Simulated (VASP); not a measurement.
# HfB (Fm-3m) in VASP: electric field gradients with r2SCAN

Aim: the electric field gradients of HfB with r2SCAN.

Everything below comes from runs of VASP 6.6.1. Logs are shortened: lines on timing, memory, paths and dates and some standing lists are left out, and cuts for length are marked.

## (1) The cell of the first run

It takes space group Fm-3m (No. 225, cubic). Conventional cell: a = 4.620 Å, b = 4.620 Å, c = 4.620 Å, α = 90.00°, β = 90.00°, γ = 90.00°. Within 3.1 Å of Hf (site symmetry m-3m) lie 6 B at 2.31 Å. B (site symmetry m-3m) has 6 Hf at 2.31 Å within 3.1 Å.

## (2) Electric field gradients, r2SCAN

POSCAR

```
HfB
1.0
    0.0000000000      2.3100000000      2.3100000000
    2.3100000000      0.0000000000      2.3100000000
    2.3100000000      2.3100000000      0.0000000000
Hf B
1 1
Direct
    0.5000000000      0.5000000000      0.5000000000
    0.0000000000      0.0000000000      0.0000000000
```

INCAR.step1

```
PREC = Accurate
ENCUT = 460
ISMEAR = -1
SIGMA = 0.05
LREAL = False
LASPH = True
NELM = 120
NBANDS = 14
GGA = PE
ALGO = Normal
EDIFF = 1E-5
LWAVE = True
LCHARG = False
GGA_COMPAT = False
```

INCAR.step2

```
PREC = Accurate
ENCUT = 460
EDIFF = 1E-8
ISMEAR = -1
SIGMA = 0.05
LREAL = False
LASPH = True
NELM = 120
ALGO = Normal
ISIF = 2
LWAVE = False
LCHARG = False
METAGGA = R2SCAN
LMIXTAU = True
LEFG = True
NBANDS = 14
ISTART = 1
GGA_COMPAT = False
```

KPOINTS

```
Automatic mesh
0
Gamma
  15 15 15
```

Potentials or basis: VASP PAW PBE potentials, release 64 (Hf_pv, B).

Command:

```
cat potpaw_PBE.64/Hf_pv/POTCAR potpaw_PBE.64/B/POTCAR > POTCAR
cp INCAR.step1 INCAR
mpirun -np 1 vasp_std > vasp.out
cp INCAR.step2 INCAR
mpirun -np 1 vasp_std > vasp.out
```

OUTCAR:

```text
PREC = Accurate
   ENCUT = 460
   EDIFF = 1E-8
   ISMEAR = -1
   LREAL = False
   LASPH = True
   NELM = 120
   ISIF = 2
   METAGGA = R2SCAN
   ISTART = 1

 ion  position               nearest neighbor table
   1  0.500  0.500  0.500-   2 2.31   2 2.31   2 2.31   2 2.31   2 2.31   2 2.31
   2  0.000  0.000  0.000-   1 2.31   1 2.31   1 2.31   1 2.31   1 2.31   1 2.31

  LATTYP: Found a face centered cubic cell.
 ALAT       =     4.6200000000

  Lattice vectors:

 A1 = (   0.0000000000,   2.3100000000,   2.3100000000)
 A2 = (   2.3100000000,   0.0000000000,   2.3100000000)
 A3 = (   2.3100000000,   2.3100000000,   0.0000000000)

Analysis of symmetry for initial positions (statically):
=====================================================================
 Subroutine PRICEL returns:
 Original cell was already a primitive cell.

 Routine SETGRP: Setting up the symmetry group for a
 face centered cubic supercell.

 Subroutine GETGRP returns: Found 48 space group operations
 (whereof 48 operations were pure point group operations)
 out of a pool of 48 trial point group operations.

The static configuration has the point symmetry O_h .

Analysis of symmetry for dynamics (positions and initial velocities):
=====================================================================
 Subroutine PRICEL returns:
 Original cell was already a primitive cell.

 Routine SETGRP: Setting up the symmetry group for a
 face centered cubic supercell.

 Subroutine GETGRP returns: Found 48 space group operations
 (whereof 48 operations were pure point group operations)
 out of a pool of 48 trial point group operations.

The dynamic configuration has the point symmetry O_h .

 Subroutine INISYM returns: Found 48 space group operations
 (whereof 48 operations are pure point group operations),
 and found     1 'primitive' translations

----------------------------------------------------------------------------------------

                                     Primitive cell

  volume of cell :      24.6528

  direct lattice vectors                    reciprocal lattice vectors
     0.000000000  2.310000000  2.310000000    -0.216450216  0.216450216  0.216450216
     2.310000000  0.000000000  2.310000000     0.216450216 -0.216450216  0.216450216
     2.310000000  2.310000000  0.000000000     0.216450216  0.216450216 -0.216450216

  length of vectors
     3.266833329  3.266833329  3.266833329     0.374902772  0.374902772  0.374902772

  position of ions in fractional coordinates (direct lattice)
     0.500000000  0.500000000  0.500000000
     0.000000000  0.000000000  0.000000000

  ion indices of the primitive-cell ions
   primitive index   ion index
                 1           1
                 2           2

----------------------------------------------------------------------------------------

 KPOINTS: Automatic mesh

Automatic generation of k-mesh.
 Grid dimensions read from file:
 generate k-points for:   15   15   15

 Generating k-lattice:

  Cartesian coordinates                     Fractional coordinates (reciprocal lattice)
    -0.014430014  0.014430014  0.014430014     0.066666667  0.000000000  0.000000000
     0.014430014 -0.014430014  0.014430014     0.000000000  0.066666667  0.000000000
     0.014430014  0.014430014 -0.014430014     0.000000000  0.000000000  0.066666667

  Length of vectors
     0.024993518  0.024993518  0.024993518

  Shift w.r.t. Gamma in fractional coordinates (k-lattice)
     0.000000000  0.000000000  0.000000000

 Subroutine IBZKPT returns following result:
 ===========================================

 Found    120 irreducible k-points:

 Following reciprocal coordinates:
            Coordinates               Weight
  0.000000  0.000000  0.000000      1.000000
  0.066667  0.000000  0.000000      8.000000
  0.133333  0.000000  0.000000      8.000000
  0.200000  0.000000  0.000000      8.000000
  0.266667  0.000000  0.000000      8.000000
  0.333333  0.000000  0.000000      8.000000
[... 16 lines left out ...]
  0.133333  0.133333  0.000000      6.000000
  0.200000  0.133333  0.000000     24.000000
 [... further k-points ...]
   k-points           NKPTS =    120   k-points in BZ     NKDIM =    120   number of bands    NBANDS=     14
   number of dos      NEDOS =    301   number of ions     NIONS =      2
   total plane-waves  NPLWV =  13824
   dimension x,y,z NGX =    24 NGY =   24 NGZ =   24
   dimension x,y,z NGXF=    48 NGYF=   48 NGZF=   48
   ions per type =               1   1
   NGX,Y,Z   is equivalent  to a cutoff of  12.21, 12.21, 12.21 a.u.
   NGXF,Y,Z  is equivalent  to a cutoff of  24.43, 24.43, 24.43 a.u.
 SYSTEM =  unknown system
   PREC   = accura    normal or accurate (medium, high low for compatibility)
   ISTART =      1    job   : 0-new  1-cont  2-samecut
   ICHARG =      0    charge: 1-file 2-atom 10-const
   ISPIN  =      1    spin polarized calculation?
   LNONCOLLINEAR =      F non collinear calculations
   LSORBIT =      F    spin-orbit coupling
   LASPH  =      T    aspherical Exc in radial PAW
   ENCUT  =  460.0 eV  33.81 Ry    5.81 a.u.   5.71  5.71  5.71*2*pi/ulx,y,z
   NELM   =    120;   NELMIN=  2; NELMDL=  0     # of ELM steps
   EDIFF  = 0.1E-07   stopping-criterion for ELM
   LREAL  =      F    real-space projection
   EDIFFG = 0.1E-06   stopping-criterion for IOM
   NSW    =      0    number of steps for IOM
   IBRION =     -1    ionic relax: 0-MD 1-quasi-New 2-CG
   NFREE  =      0    steps in history (QN), initial steepest desc. (CG)
   ISIF   =      2    stress and relaxation
   ISYM   =      2    0-nonsym 1-usesym 2-fastsym
   POTIM  = 0.5000    time-step for ionic-motion
   TEBEG  =    0.0;   TEEND  =   0.0 temperature during run
   PSTRESS=    0.0 pullay stress
   NELECT =      13.0000    total number of electrons
   NUPDOWN=      -1.0000    fix difference up-down
   EMIN   =  10.00;   EMAX   =-10.00  energy-range for DOS
   EFERMI =   0.00;   METHOD = LEGACY
   ISMEAR =    -1;   SIGMA  =   0.05  broadening in eV -4-tet -1-fermi 0-gaus
   EFERMI_NEDOS =   21; number of points for ismear=-14 and -15
   IALGO  =     38    algorithm
   IMIX   =      4    mixing-type and parameters
     AMIX     =   0.40;   BMIX     =  1.00
     AMIX_MAG =   1.60;   BMIX_MAG =  1.00
  volume/ion in A,a.u.               =      12.33        83.18
  Fermi-wavevector in a.u.,A,eV,Ry     =   1.322617  2.499383 23.800871  1.749315
  Thomas-Fermi vector in A             =   2.452285
   LORBIT       =      0    0 simple, 1 ext, 2 COOP (PROOUT), +10 PAW based schemes
   METAGGA = R2SCAN    functional components
   LHFCALC =     F    Hartree Fock is set to
   AEXX    =    0.0000 exact exchange contribution
   IVDW    =     0    specifies the selected vdW correction
   LEPSILON=     F    determine dielectric tensor
   LRPA    =     F    only Hartree local field effects (RPA)
 non-spin polarized calculation
  energy-cutoff  :      460.00
  volume of cell :       24.65
 maximum number of plane-waves:       564
   NGX = 11   NGY = 11   NGZ = 11

 number of electron      13.0000002 magnetization

 Free energy of the ion-electron system (eV)
  ---------------------------------------------------
  ext. energy  EPLUGINS =         0.00000000
  ---------------------------------------------------
  free energy    TOTEN  =       -53.16094889 eV

  energy without entropy =      -53.15398420  energy(sigma->0) =      -53.15746654

 E-fermi :   5.0471     XC(G=0): -13.2297

 val. band max:        5.0413098263   @ k =   0.4000   0.2667   0.1333
 cond. band min:       5.1060761530   @ k =  -0.4000   0.3333   0.0000
 fundamental gap:      0.0647663266
 Fermi energy:         5.0471457287

 k-point     1 :       0.0000    0.0000    0.0000
  band No.  band energies     occupation
      1     -24.3589      2.00000
      2     -24.3589      2.00000
      3     -24.3589      2.00000
      4      -5.1534      2.00000
      5       7.4959      0.00000
      6       7.4959      0.00000
      7       7.4959      0.00000
      8       9.1979      0.00000
      9       9.1979      0.00000
     10       9.1979      0.00000
     11       9.4213      0.00000
     12       9.4213      0.00000
     13      17.2705      0.00000
     14      18.8756      0.00000

 k-point     2 :       0.0667    0.0000    0.0000
  band No.  band energies     occupation
      1     -24.3942      2.00000
      2     -24.3623      2.00000
      3     -24.3623      2.00000
      4      -5.0188      2.00000
      5       6.9678      0.00000
      6       7.3632      0.00000
      7       7.3632      0.00000
      8       8.2721      0.00000
      9       8.2721      0.00000
     10       9.4945      0.00000
     11      10.7506      0.00000
     12      10.7506      0.00000
     13      17.6211      0.00000
     14      19.0370      0.00000

 k-point     3 :       0.1333    0.0000    0.0000
  band No.  band energies     occupation
      1     -24.4926      2.00000
      2     -24.3719      2.00000
      3     -24.3719      2.00000
      4      -4.6273      2.00000
      5       5.9392      0.00000
      6       6.5394      0.00000
      7       6.5394      0.00000
      8       8.3009      0.00000
      9       8.3009      0.00000
     10       9.9111      0.00000
     11      12.3458      0.00000
     12      12.3458      0.00000
     13      18.5844      0.00000
     14      19.2910      0.00000
[... 324 lines left out ...]
 k-point    23 :       0.1333    0.1333    0.0000
  band No.  band energies     occupation
      1     -24.4827      2.00000
      2     -24.4035      2.00000
      3     -24.4035      2.00000
      4      -4.4654      2.00000
      5       5.3598      0.00384
      6       6.6443      0.00000
      7       6.8730      0.00000
      8       6.8730      0.00000
      9       9.7075      0.00000
     10      10.7643      0.00000
     11      10.7643      0.00000
     12      13.5497      0.00000
     13      18.9804      0.00000
     14      19.2925      0.00000

 k-point    24 :       0.2000    0.1333    0.0000
  band No.  band energies     occupation
      1     -24.5747      2.00000
      2     -24.4252      2.00000
      3     -24.4168      2.00000
      4      -4.0301      2.00000
      5       4.5086      1.99996
      6       5.8395      0.00000
      7       6.5214      0.00000
      8       7.2188      0.00000
      9       9.7731      0.00000
     10      11.2615      0.00000
     11      11.8647      0.00000
     12      14.6848      0.00000
     13      19.2929      0.00000
     14      19.9526      0.00000

 [... further k-points ...]
[... 5 lines left out ...]
  --------------------------------------------------------------------------------------
  -------------------------------------------------------------------------------------
  Total        4.5693119      4.5693119      4.5693119      0.0000000     -0.0000000      0.0000000
  in kB      296.9582877    296.9582877    296.9582877      0.0000000     -0.0000000      0.0000000
  external PRESSURE =     296.9582877 kB  Pullay stress =       0.0000000 kB

 VOLUME and BASIS-vectors are now :
 -----------------------------------------------------------------------------
  energy-cutoff  :      460.00
  volume of cell :       24.65
      direct lattice vectors                 reciprocal lattice vectors
     0.000000000  2.310000000  2.310000000    -0.216450216  0.216450216  0.216450216
     2.310000000  0.000000000  2.310000000     0.216450216 -0.216450216  0.216450216
     2.310000000  2.310000000  0.000000000     0.216450216  0.216450216 -0.216450216

 POSITION                                       TOTAL-FORCE (eV/Angst)
 -----------------------------------------------------------------------------------
      2.31000      2.31000      2.31000        -0.000000      0.000000      0.000000
      0.00000      0.00000      0.00000         0.000000     -0.000000     -0.000000
 -----------------------------------------------------------------------------------
    total drift:                                0.000000     -0.000000      0.000000

  FREE ENERGIE OF THE ION-ELECTRON SYSTEM (eV)
  ---------------------------------------------------
  free  energy   TOTEN  =       -53.1609488935 eV

  energy  without entropy=      -53.1539841961  energy(sigma->0) =      -53.15746654

 Electric field gradients (V/A^2)
---------------------------------------------------------------------
 ion       V_xx      V_yy      V_zz      V_xy      V_xz      V_yz
---------------------------------------------------------------------
   1      -0.000     0.000     0.000    -0.000    -0.000    -0.000
   2       0.000    -0.000    -0.000     0.000     0.000     0.000
---------------------------------------------------------------------

 Electric field gradients after diagonalization (V/A^2)
 (convention: |V_zz| > |V_xx| > |V_yy|)
----------------------------------------------------------------------
 ion       V_xx      V_yy      V_zz     asymmetry (V_yy - V_xx)/ V_zz
----------------------------------------------------------------------
   1       0.000     0.000    -0.000       0.000
   2      -0.000    -0.000     0.000       0.000
----------------------------------------------------------------------

           NMR quadrupolar parameters

 Cq : quadrupolar parameter    Cq=e*Q*V_zz/h
 eta: asymmetry parameters     (V_yy - V_xx)/ V_zz
 Q  : nuclear electric quadrupole moment in mb (millibarn)
----------------------------------------------------------------------
 ion       Cq(MHz)       eta       Q (mb)
----------------------------------------------------------------------
   1      -0.000       0.000       1.000
   2       0.000       0.000       1.000
----------------------------------------------------------------------
```

It took 1.8 min on 1 thread of Intel Xeon 8481C, shared host; peak memory 0.17 GiB.

What came out:

* Free energy: -53.1609 eV
* Pressure: 29.7 GPa
* Band gap on the k mesh: zero (an odd number of electrons rules out a gap without spin polarisation)
* Largest electric field gradient by atom: under 0.05 V/Å² on every atom

Levels at points of the mesh, in eV from the Fermi level:
```
           k point  band 3  band 4  band 5  band 6  band 7  band 8  band 9  band 10  band 11  band 12
(0.00, 0.00, 0.00)  -29.41  -10.20    2.45    2.45    2.45    4.15    4.15     4.15     4.37     4.37
```

Caveat: the cell stands under pressure; the PAW data sets were made with another functional, which shifts forces and pressure a little; spin-orbit coupling is left out, which moves the levels of the heavy elements; an odd number of electrons without spin polarisation forces a metal; a magnetic or distorted state may lie lower.

The gap in the log of VASP goes by the Fermi energy; the results here count the filled bands.